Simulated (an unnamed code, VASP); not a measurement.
Two plane-wave programs on P2C3

Contents of INCAR:

```
SYSTEM = P2C3
PREC = Accurate
ENCUT = 600
EDIFF = 1E-6
ISMEAR = 0
SIGMA = 0.1
LREAL = .FALSE.
LASPH = .TRUE.
NELM = 120
ALGO = Normal
ISIF = 2
LWAVE = .FALSE.
LCHARG = .FALSE.
GGA = PE
NBANDS = 19
GGA_COMPAT = .FALSE.
```

KPOINTS

```
Automatic mesh
0
G
  6 6 4
  0 0 0
```

POSCAR

```
P2C3
1.0
    4.1031080600      0.0000000000      0.0000000000
   -2.0515540300      3.5533958100      0.0000000000
    0.0000000000      0.0000000000      5.2325087700
P C
2 3
Direct
    0.3333333300      0.6666666700      0.1991098700
    0.6666666700      0.3333333300      0.8008901300
    0.3333333300      0.6666666700      0.6736396600
    0.6666666700      0.3333333300      0.3263603400
    0.0000000000      0.0000000000      0.0000000000
```

Input for the unnamed code:

```yaml
crystal:
  lattice:
    - [4.10310806, 0.0, 0.0]
    - [-2.05155403, 3.55339581, 0.0]
    - [0.0, 0.0, 5.23250877]
  atoms:
    - { symbol: P, position: [0.33333333, 0.66666667, 0.19910987] }
    - { symbol: P, position: [0.66666667, 0.33333333, 0.80089013] }
    - { symbol: C, position: [0.33333333, 0.66666667, 0.67363966] }
    - { symbol: C, position: [0.66666667, 0.33333333, 0.32636034] }
    - { symbol: C, position: [0.0, 0.0, 0.0] }
basis:
  ecutwfc: 420
kpoints:
  mp_grid: { grid: [6, 6, 4] }
hamiltonian:
  xc: pbe
scf:
  occupations: { method: gaussian, width: 0.1 }
  lower_state_search: "off"
output:
  forces: true
  stress: true
  eigenvalues: true
```

Change from the starting cell: species swapped into the Si2Rh3 type (P-3m1, No. 164).

Alike in both runs: task single point; functional PBE; k mesh 6 × 6 × 4; occupations gaussian, width 0.1 eV; no spin polarisation.

```csv
,VASP,unnamed code
version,VASP 6.6.1,unnamed code
potentials or method,"VASP PAW PBE potentials, release 64 (P, C)","scalar-relativistic, plane waves, PAW"
plane-wave cutoff (eV),600,420
valence electrons in the cell,22,22
```

The unnamed code gave:

- gap on the k mesh at the Fermi level (eV): none
- pressure (GPa): -26.1
- traceless stress, the component that is largest in VASP (GPa): 3.53
- rms of the force components (eV/Å): 0.637

**Question.** Which values does VASP return?

**Answer.** gap on the k mesh at the Fermi level (eV): none; pressure (GPa): -26.1; traceless stress, the component that is largest in VASP (GPa): 3.51; rms of the force components (eV/Å): 0.637.

Atom by atom the forces differ by 0.002 eV/Å (rms over components). A gap of «none» marks a metal or a gap that the smearing closes.

Cost of the runs:

|  | unnamed code | VASP |
| --- | --- | --- |
| wall time | 2.2 s | not given |
| run on | 1 thread | 1 core |
| processor | Intel Xeon at 2.7 GHz | Intel Xeon 8259CL |
| launch command | `dft run input.yaml --threads 1 --pin off --max-ram 2560MiB --backend cpu --events-out ev --progress --plain --runs-dir out` | `mpirun -np 1 vasp_std > vasp.out` |

Each run was timed once on a shared host, so it is rough. A time includes anything else that the run computed. The unnamed code was a development build.
